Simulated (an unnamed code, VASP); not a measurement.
## One calculation of SiSn4, two programs

```
Si Sn
1.0
     3.84942   -4.61639    0.00000
     3.84942    4.61639    0.00000
     0.00000    0.00000    3.50771
Si Sn
1 4
Direct
  0.50000 0.50000 0.50000
  0.73274 0.26726 0.50000
  0.28356 0.28356 0.00000
  0.71644 0.71644 0.00000
  0.26726 0.73274 0.50000
```

Change from the starting cell: species swapped into the FeCl4 type (Cmmm, No. 65).

Alike in both runs: task single point; functional PBE; k mesh 4 × 4 × 6; occupations gaussian, width 0.1 eV; no spin polarisation.

|  | VASP | unnamed code |
| --- | --- | --- |
| version | VASP 6.6.1 | unnamed code |
| potentials or method | VASP PAW PBE potentials, release 64 (Si, Sn_d) | scalar-relativistic, plane waves, PAW |
| plane-wave cutoff (eV) | 520 | 420 |
| valence electrons in the cell | 60 | 60 |

The unnamed code gave:

| Property | Result |
| --- | --- |
| gap on the k mesh at the Fermi level (eV) | none |
| pressure (GPa) | 27.6 |
| traceless stress, the component that is largest in VASP (GPa) | 15.93 |
| rms of the force components (eV/Å) | 3.480 |

Task: Which values does VASP return?

Result: gap on the k mesh at the Fermi level (eV): none; pressure (GPa): 27.4; traceless stress, the component that is largest in VASP (GPa): 15.73; rms of the force components (eV/Å): 3.462.

Atom by atom the forces differ by 0.019 eV/Å (rms over components). A gap of «none» marks a metal or a gap that the smearing closes. With one functional, cell and mesh, what is left measures potentials, basis and numerics.

Time and hardware:

|  | VASP | unnamed code |
| --- | --- | --- |
| wall time | not given | 6.1 s |
| run on | 1 core | 1 thread |
| processor | AMD EPYC 9755 | Intel Xeon Platinum 8488C (Sapphire Rapids) |
| launch command | `mpirun -np 1 vasp_std > vasp.out` | `dft run input.yaml --threads 1 --pin off --max-ram 2560MiB --backend cpu --events-out ev --progress --plain --runs-dir out` |

Each run was timed once on a host shared with other jobs, which can slow it. A run may also have computed things that aren't shown. The unnamed code was a development build. These times show the scale of the cost.
